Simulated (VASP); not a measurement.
Wanted: the native input for a VASP 6.6.1 run.

* Task: single point
* Functional: PBE
* Dispersion: D3(BJ)
* Potentials or basis: VASP PAW PBE potentials, release 64 (Al, P, Cl)
* Cutoff: 400 eV
* k mesh: 9 × 9 × 1
* Occupations: gaussian, width 0.02 eV
* Spin: no spin polarisation
* Dipole correction: yes
* Further INCAR settings: ALGO = Normal; EDIFF = 1e-06; NBANDS = 19; NELMDL = -8

The structure of AlPCl2 lies in POSCAR:

```
AlPCl2
1.0
    4.0870000000      0.0000000000      0.0000000000
   -2.0435000000      3.5394458253      0.0000000000
    0.0000000000      0.0000000000     33.9600000000
Al P Cl
1 1 2
Direct
    0.3333333333      0.6666666667      0.4836620782
    0.6666666667      0.3333333333      0.4602767898
    0.3333333333      0.6666666667      0.5475697700
    0.6666666667      0.3333333333      0.3971575203
```

The input as run:

INCAR

```
PREC = Accurate ; ENCUT = 400
EDIFF = 1E-6 ; ISMEAR = 0
SIGMA = 0.02 ; LREAL = False
LASPH = True ; NELM = 120
ALGO = Normal ; ISIF = 2
LWAVE = False ; LCHARG = False
LDIPOL = True ; IDIPOL = 3
DIPOL = 0.5 0.5 0.472 ; GGA = PE
IVDW = 12 ; NBANDS = 19
GGA_COMPAT = False ; NELMDL = -8
```

KPOINTS

```
regular mesh
0
Gamma
  9 9 1
```

Potentials or basis: VASP PAW PBE potentials, release 64 (Al, P, Cl).

Run with:

```console
$ cat potpaw_PBE.64/Al/POTCAR potpaw_PBE.64/P/POTCAR potpaw_PBE.64/Cl/POTCAR > POTCAR
$ mpirun -np 1 vasp_std > vasp.out
```

Results of the run:

```json
{
  "Largest force": "1.121 eV/Å",
  "Band gap on the k mesh": "1.95 eV",
  "Dispersion energy per atom": "-0.149 eV"
}
```

Wall time 2.4 min on 1 thread of Intel Xeon 8481C, with other jobs on the host, peak memory 0.46 GiB.
